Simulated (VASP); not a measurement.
# Pb in VASP: settings compared, part 2 of 2

VASP 6.6.1. The steps go on from the part before.

**3. Single point, PBE0+D3(BJ)**

POSCAR

```
Pb
1.0
    0.0000000000      2.4750200000      2.4750200000
    2.4750200000      0.0000000000      2.4750200000
    2.4750200000      2.4750200000      0.0000000000
Pb
1
Direct
    0.0000000000      0.0000000000      0.0000000000
```

INCAR.step1

```
ALGO = Normal
EDIFF = 1E-5
ENCUT = 520
GGA = PE
ISIF = 2
ISMEAR = 1
LASPH = T
LCHARG = F
LREAL = F
LWAVE = T
NBANDS = 13
NELM = 80
PREC = Accurate
SIGMA = 0.15
```

INCAR.step2

```
AEXX = 0.25
ALGO = Normal
EDIFF = 1E-6
ENCUT = 520
GGA = PE
ISIF = 2
ISMEAR = 1
ISTART = 1
IVDW = 12
LASPH = T
LCHARG = F
LHFCALC = T
LREAL = F
LWAVE = F
NBANDS = 13
NELM = 80
PREC = Accurate
PRECFOCK = Normal
SIGMA = 0.15
```

KPOINTS

```
k-points
0
Gamma
  7 7 7
```

Potentials or basis: VASP PAW PBE potentials, release 64 (Pb_d).

Run with:

```console
cat potpaw_PBE.64/Pb_d/POTCAR > POTCAR
cp INCAR.step1 INCAR
mpirun -np 1 vasp_std > vasp.out
cp INCAR.step2 INCAR
mpirun -np 1 vasp_std > vasp.out
```

OUTCAR:

```text
AEXX = 0.25
   EDIFF = 1E-6
   ENCUT = 520
   GGA = PE
   ISIF = 2
   ISMEAR = 1
   ISTART = 1
   IVDW = 12
   LASPH = T
   LHFCALC = T
   LREAL = F
   NELM = 80
   PREC = Accurate
   PRECFOCK = Normal
 IVDW          = 12

 ion  position               nearest neighbor table
   1  0.000  0.000  0.000-

  LATTYP: Found a face centered cubic cell.
 ALAT       =     4.9500400000

  Lattice vectors:

 A1 = (   0.0000000000,   2.4750200000,   2.4750200000)
 A2 = (   2.4750200000,   0.0000000000,   2.4750200000)
 A3 = (   2.4750200000,   2.4750200000,   0.0000000000)

Analysis of symmetry for initial positions (statically):
=====================================================================
 Subroutine PRICEL returns:
 Original cell was already a primitive cell.

 Routine SETGRP: Setting up the symmetry group for a
 face centered cubic supercell.

 Subroutine GETGRP returns: Found 48 space group operations
 (whereof 48 operations were pure point group operations)
 out of a pool of 48 trial point group operations.

The static configuration has the point symmetry O_h .

[... 171 lines left out ...]
      1     -12.1960      2.00000
      2     -12.1960      2.00000
      3     -12.1960      2.00000
      4     -12.0474      2.00000
      5     -12.0474      2.00000
      6      -6.3134      2.00000
      7      15.7946      0.00000
      8      15.7946      0.00000
      9      15.7946      0.00000
     10      18.0681      0.00000
     11      19.6994      0.00000
     12      20.8227      0.00000
     13      20.8227      0.00000
[... 290 lines left out ...]
  band No.  band energies     occupation
      1     -12.2252      2.00000
      2     -12.1410      2.00000
      3     -12.0813      2.00000
      4     -11.9992      2.00000
      5     -11.8936      2.00000
      6      -0.5571      2.00000
      7       4.9788      2.00000
      8       5.2966      2.00000
      9       9.1177     -0.00000
     10      17.2991      0.00000
     11      20.9353      0.00000
     12      21.8469      0.00000
     13      22.1154      0.00000

------------------------ aborting loop because EDIFF is reached ----------------------------------------

 Edisp (eV)   -0.47384

 E8    (eV) :    -0.2855

  FORCE on cell =-STRESS in cart. coord.  units (eV):
  Direction    XX          YY          ZZ          XY          YZ          ZX
  --------------------------------------------------------------------------------------
  -------------------------------------------------------------------------------------
  Total      -0.23899    -0.23899    -0.23899    -0.00000     0.00000     0.00000
  in kB     -12.62744   -12.62744   -12.62744    -0.00000     0.00000     0.00000
  external pressure =      -12.63 kB  Pullay stress =        0.00 kB

 VOLUME and BASIS-vectors are now :
 -----------------------------------------------------------------------------
  energy-cutoff  :      520.00
  volume of cell :       30.32
      direct lattice vectors                 reciprocal lattice vectors
     0.000000000  2.475020000  2.475020000    -0.202018570  0.202018570  0.202018570
     2.475020000  0.000000000  2.475020000     0.202018570 -0.202018570  0.202018570
     2.475020000  2.475020000  0.000000000     0.202018570  0.202018570 -0.202018570

 POSITION                                       TOTAL-FORCE (eV/Angst)
 -----------------------------------------------------------------------------------
      0.00000      0.00000      0.00000         0.000000      0.000000      0.000000
 -----------------------------------------------------------------------------------
    total drift:                               -0.000000      0.000000      0.000000

  FREE ENERGIE OF THE ION-ELECTRON SYSTEM (eV)
  ---------------------------------------------------
  free  energy   TOTEN  =        -5.0409781266 eV

  energy  without entropy=       -5.0409929588  energy(sigma->0) =       -5.04098307
```

OSZICAR.step1:

```text
N       E                     dE             d eps       ncg     rms          rms(c)
DAV:   1     0.105131830112E+03    0.10513E+03   -0.72066E+03   535   0.127E+03
DAV:   2     0.163287481255E+01   -0.10350E+03   -0.99143E+02   540   0.313E+02
DAV:   3    -0.344469179834E+01   -0.50776E+01   -0.50582E+01   676   0.744E+01
DAV:   4    -0.356688385777E+01   -0.12219E+00   -0.12217E+00   631   0.118E+01
DAV:   5    -0.357239610110E+01   -0.55122E-02   -0.55120E-02   742   0.239E+00    0.516E-01
DAV:   6    -0.356361054328E+01    0.87856E-02   -0.12208E-02   640   0.194E+00    0.253E-01
DAV:   7    -0.356148053933E+01    0.21300E-02   -0.52330E-03   675   0.118E+00    0.837E-02
DAV:   8    -0.356141898114E+01    0.61558E-04   -0.38146E-04   692   0.309E-01    0.917E-03
DAV:   9    -0.356141651239E+01    0.24687E-05   -0.71337E-06   420   0.502E-02
   1 F= -.35614165E+01 E0= -.35613085E+01  d E =-.324094E-03
```

It took 18 min on 1 thread of Intel Xeon 6975P-C (Granite Rapids), shared host; peak memory 0.18 GiB.

What came out:

- Free energy: -5.0410 eV
- Pressure: -1.3 GPa
- Band gap on the k mesh: zero (bands 7 and 8 overlap by 10.50 eV)
- Dispersion energy per atom: -0.474 eV

Caveat: the PAW data sets were made with another functional, which shifts forces and pressure a little; spin-orbit coupling is left out, which moves the levels of the heavy elements.

**4. Single point, PBE0**

POSCAR is that of step 3.

INCAR.step1

```
SYSTEM = Pb
  ALGO = Normal
  EDIFF = 1E-5
  ENCUT = 520
  GGA = PE
  ISIF = 2
  ISMEAR = -4
  LASPH = .True.
  LCHARG = .False.
  LREAL = .False.
  LWAVE = .True.
  NBANDS = 13
  NELM = 60
  PREC = Accurate
  SIGMA = 0.05
```

INCAR.step2

```
SYSTEM = Pb
  AEXX = 0.25
  ALGO = Normal
  EDIFF = 1E-6
  ENCUT = 520
  GGA = PE
  ISIF = 2
  ISMEAR = -4
  ISTART = 1
  LASPH = .True.
  LCHARG = .False.
  LHFCALC = .True.
  LREAL = .False.
  LWAVE = .False.
  NBANDS = 13
  NELM = 60
  PREC = Accurate
  PRECFOCK = Normal
  SIGMA = 0.05
```

KPOINTS

```
k-points
0
Gamma
  7 7 7
  0 0 0
```

Run with:

```console
cat potpaw_PBE.64/Pb_d/POTCAR > POTCAR
cp INCAR.step1 INCAR
mpirun -np 1 vasp_std > vasp.out
cp INCAR.step2 INCAR
mpirun -np 1 vasp_std > vasp.out
```

It took 19 min on 1 thread of Intel Xeon 6975P-C (Granite Rapids), shared host; peak memory 0.18 GiB.

It converged, with:

```yaml
Free_energy: -4.2550 eV
Pressure: 2.9 GPa
Band_gap_on_the_k_mesh: zero (bands 7 and 8 overlap by 10.46 eV)
```

Levels at points of the mesh, in eV from the Fermi level:
```tsv
k point	band 3	band 4	band 5	band 6	band 7	band 8	band 9	band 10	band 11	band 12
(0.00, 0.00, 0.00)	-19.63	-19.48	-19.48	-13.75	8.34	8.34	8.34	10.62	12.25	13.38
```

Caveat: the PAW data sets were made with another functional, which shifts forces and pressure a little; spin-orbit coupling is left out, which moves the levels of the heavy elements; tetrahedron occupations give inexact forces and stress in metals.

**5. Relaxation of the atoms, BLYP+D4 (the cell strained at random)**

INCAR

```
AGGAC = 1.0
AGGAX = 1.0
ALDAC = 0.0
ALDAX = 1.0
ALGO = Normal
EDIFF = 1E-7
EDIFFG = -0.01
ENCUT = 520
GGA = B5
IBRION = 2
ISIF = 2
ISMEAR = -1
IVDW = 13
LASPH = True
LCHARG = False
LREAL = False
LWAVE = False
NELM = 80
NSW = 80
PREC = Accurate
SIGMA = 0.05
VDW_A1 = 0.44488865
VDW_A2 = 4.0933009
VDW_S6 = 1.0
VDW_S8 = 2.34076671
```

KPOINTS

```
k-points
0
Gamma
  9 9 10
```

POSCAR

```
Pb
1.0
    3.4553535400      0.0000000000      0.0000000000
   -0.0195261214      3.4803718262      0.0000000000
   -1.7218785852     -1.7031192994      2.5214372021
Pb
1
Direct
    0.5000000000      0.5000000000      0.0000000000
```

Run with:

```console
cat potpaw_PBE.64/Pb_d/POTCAR > POTCAR
mpirun -np 1 vasp_std > vasp.out
```

It took 84 s on 1 thread of Intel Xeon Platinum 8124M at 3.00GHz (Skylake/Cascade Lake), shared host; peak memory 0.26 GiB.

It converged, with:

```yaml
Free_energy: -3.5885 eV
Pressure_after_relaxing: 2.1 GPa
Band_gap_on_the_k_mesh: zero (bands 7 and 8 overlap by 8.56 eV)
Dispersion_energy_per_atom: -0.791 eV
```

Stress tensor (GPa, compression positive):
```
 2.76  0.35 -0.10
 0.35  2.27 -0.38
-0.10 -0.38  1.26
```

Final structure:
```yaml
crystal:
  lattice:
    - [3.45535, 0.00000, 0.00000]
    - [-0.01953, 3.48037, 0.00000]
    - [-1.72188, -1.70312, 2.52144]
  atoms:
    - { symbol: Pb, position: [0.50000, 0.50000, 0.00000] }
```

Levels at points of the mesh, in eV from the Fermi level:
```tsv
k point	band 5	band 6	band 7	band 8	band 9	band 10
(0.00, 0.00, 0.00)	-16.97	-11.84	6.97	7.25	7.33	10.02
(0.00, 0.00, 0.50)	-16.82	-7.12	-3.41	2.08	2.25	5.92
```

Caveat: the cell differs from its parent crystal (the cell strained at random); the PAW data sets were made with another functional, which shifts forces and pressure a little; spin-orbit coupling is left out, which moves the levels of the heavy elements.

**6. Overview**

| task | level | cell | k mesh | smearing | grid for exact exchange (PRECFOCK) | share of exact exchange | gap on the mesh (eV) | pressure (GPa) |
| --- | --- | --- | --- | --- | --- | --- | --- | --- |
| single point | r2SCANh | a = 3.500 Å, angles 60.0°, 1 atom | 7 × 7 × 7 | fermi-dirac 0.15 eV | Normal | 0.1 | none | 1.4 |
| single point | PBE0+D3(BJ) | a = 3.500 Å, angles 60.0°, 1 atom | 7 × 7 × 7 | methfessel-paxton 0.15 eV | Normal | 0.25 | none | -1.3 |
| single point | PBE0 | a = 3.500 Å, angles 60.0°, 1 atom | 7 × 7 × 7 | tetrahedron | Normal | 0.25 | none | 2.9 |
| relaxation of the atoms | BLYP+D4 | atoms relaxed from a = 3.455, b = 3.480, c = 3.496 Å, angles 119.0, 119.5, 90.3°, 1 atom | 9 × 9 × 10 | fermi-dirac 0.05 eV | - | - | none | 2.1 |

Alike in all rows: potentials or basis VASP PAW PBE potentials, release 64 (Pb_d); no spin polarisation; cutoff (eV) 520.

The pressure there spans -1.3 GPa (PBE0+D3(BJ)) to 2.9 GPa (PBE0); a positive pressure means that this level wants a larger cell, a negative one a smaller.

Caveats: the PAW data sets were made with another functional, which shifts forces and pressure a little; spin-orbit coupling is left out, which moves the levels of the heavy elements; tetrahedron occupations give inexact forces and stress in metals (at least some runs).

Absolute energies hang on the potentials; compare differences alone.
